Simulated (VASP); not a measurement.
Set up this calculation in VASP 6.6.1, as the native input.

```yaml
Task: single point
Functional: r2SCAN
Potentials_or_basis: VASP PAW PBE potentials, release 64 (Ga_d, N)
Cutoff: 660 eV
k_mesh: 4 × 4 × 4
Occupations: gaussian, width 0.01 eV
Spin: no spin polarisation
Dipole_correction: no
Further_INCAR_settings: ALGO = Normal; EDIFF = 1e-06; NBANDS = 16
```

The system is GaN.

```xyz
2
Lattice="0.0000 2.2490 2.2490 2.2490 0.0000 2.2490 2.2490 2.2490 0.0000" Properties=species:S:1:pos:R:3 pbc="T T T"
Ga    0.0000    0.0000    0.0000
N     1.1245    1.1245    1.1245
```

These files were run (other wordings do the same):

POSCAR

```
GaN
1.0
    0.0000000000      2.2489525415      2.2489525415
    2.2489525415      0.0000000000      2.2489525415
    2.2489525415      2.2489525415      0.0000000000
Ga N
1 1
Direct
    0.0000000000      0.0000000000      0.0000000000
    0.2500000000      0.2500000000      0.2500000000
```

INCAR.step1

```
PREC     = Accurate       # precision mode
ENCUT    = 660            # plane-wave cutoff, eV
ISMEAR   = 0              # smearing method
SIGMA    = 0.01           # smearing width, eV
LREAL    = False          # projectors in reciprocal space
LASPH    = True           # aspherical terms in the spheres
NELM     = 120            # most SCF steps
NBANDS   = 16             # bands
GGA      = PE             # functional
ALGO     = Normal         # electronic algorithm
EDIFF    = 1E-5           # SCF threshold, eV
LWAVE    = True           # write WAVECAR
LCHARG   = False          # write CHGCAR
GGA_COMPAT= False
```

INCAR.step2

```
PREC     = Accurate       # precision mode
ENCUT    = 660            # plane-wave cutoff, eV
EDIFF    = 1E-6           # SCF threshold, eV
ISMEAR   = 0              # smearing method
SIGMA    = 0.01           # smearing width, eV
LREAL    = False          # projectors in reciprocal space
LASPH    = True           # aspherical terms in the spheres
NELM     = 120            # most SCF steps
ALGO     = Normal         # electronic algorithm
ISIF     = 2              # what is computed and relaxed
LWAVE    = False          # write WAVECAR
LCHARG   = False          # write CHGCAR
METAGGA  = R2SCAN         # meta-GGA
LMIXTAU  = True         
NBANDS   = 16             # bands
ISTART   = 1            
GGA_COMPAT= False
```

KPOINTS

```
Automatic mesh
0
Gamma
  4 4 4
```

Potentials or basis: VASP PAW PBE potentials, release 64 (Ga_d, N).

Launch:

```sh
$ cat potpaw_PBE.64/Ga_d/POTCAR potpaw_PBE.64/N/POTCAR > POTCAR
$ cp INCAR.step1 INCAR
$ mpirun -np 1 vasp_std > vasp.out
$ cp INCAR.step2 INCAR
$ mpirun -np 1 vasp_std > vasp.out
```

Results of the run:

```
Pressure               : 1.1 GPa
Band gap on the k mesh : 2.14 eV, direct
```

Caveat: the k points lie up to 0.60 Å⁻¹ apart; the PAW data sets were made with another functional, which shifts forces and pressure a little.

Run time: 20 s on 1 thread of Intel(R) Xeon(R) Platinum 8488C (Sapphire Rapids) (shared host), peak memory 0.16 GiB.
